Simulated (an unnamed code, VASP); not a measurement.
# ReAu2 in VASP and in the unnamed code

File INCAR:

```
SYSTEM = ReAu2
PREC = Accurate
ENCUT = 520
EDIFF = 1E-6
ISMEAR = -1
SIGMA = 0.1
LREAL = .False.
LASPH = .True.
NELM = 80
ALGO = Normal
ISIF = 2
LWAVE = .False.
LCHARG = .True.
GGA = RE
LELF = .True.
LVHAR = .True.
NBANDS = 22
```

The input KPOINTS:

```
regular mesh
0
Gamma
  6 6 4
  0 0 0
```

The input POSCAR:

```
ReAu2
1.0
    3.2170500000      0.0000000000      0.0000000000
   -1.6085250000      2.7860530000      0.0000000000
    0.0000000000      0.0000000000      5.2436810000
Au Re
2 1
Direct
    0.3333300000      0.6666700000      0.2610000000
    0.6666700000      0.3333300000      0.7960000000
    0.0000000000      0.0000000000      0.0280000000
```

Input for the unnamed code:

```yaml
crystal:
  lattice:
    - [3.21705, 0.0, 0.0]
    - [-1.608525, 2.786053, 0.0]
    - [0.0, 0.0, 5.243681]
  atoms:
    - { symbol: Au, position: [0.33333, 0.66667, 0.261] }
    - { symbol: Au, position: [0.66667, 0.33333, 0.796] }
    - { symbol: Re, position: [0.0, 0.0, 0.028] }
  symmetry: { tolerance: 0.0003 }
kpoints:
  mp_grid: { grid: [6, 6, 4], shift: [0, 0, 0] }
magnetization:
  spin_polarized: false
scf:
  occupations: { method: fermi_dirac }
hamiltonian:
  pseudopotentials: { kind: paw }
  xc: revpbe
basis:
  ecutwfc: 500
  ecutrho_ratio: 12
output:
  forces: true
  stress: true
  eigenvalues: true
  write_density: true
  write_potential: true
  elf: true
  volumetric_format: npy
```

Alike in both runs: task single point; functional revPBE; k mesh 6 × 6 × 4; no spin polarisation.

|  | VASP | unnamed code |
| --- | --- | --- |
| version | VASP 6.6.1 | unnamed code |
| potentials or method | VASP PAW PBE potentials, release 64 (Au, Re) | PAW plane waves |
| plane-wave cutoff (eV) | 520 | 500 |
| occupations | fermi-dirac, width 0.1 eV | fermi-dirac |
| valence electrons in the cell | 29 | 53 |

The unnamed code gave:

* gap on the k mesh at the Fermi level (eV): none
* rms of the force components (eV/Å): 7.226

**Question.** Which values does VASP return?

**Answer.** gap on the k mesh at the Fermi level (eV): none; rms of the force components (eV/Å): 7.100.

VASP's potentials were made for PBE, not for revPBE. Atom by atom the forces differ by 0.126 eV/Å (rms over components). A gap of «none» marks a metal or a gap that the smearing closes. VASP's potentials hold 29 valence electrons a cell and the unnamed code's 53, so a difference there can come from the potentials and not from the codes. The unnamed code's warnings: near symmetry operation missed by atoms, structure snapped to symmetry.

The k mesh is coarse, so the values compare programs but aren't converged. Spin-orbit coupling is off throughout.

Time and hardware:

|  | VASP | unnamed code |
| --- | --- | --- |
| wall time | not given | 4.2 s |
| run on | 1 core | 1 thread |
| processor | AMD EPYC 9R45 (Zen 5) | Intel Xeon Platinum 8488C (Sapphire Rapids) |
| launch command | `mpirun -np 1 vasp_std > vasp.out` | `dft run input.yaml --threads 1 --pin off --max-ram 2560MiB --backend cpu --events-out ev --progress --plain --runs-dir out` |

Each run was timed once on a host shared with other jobs, which can slow it. A run may also have computed things that aren't shown. The unnamed code was a development build. These times show the scale of the cost.
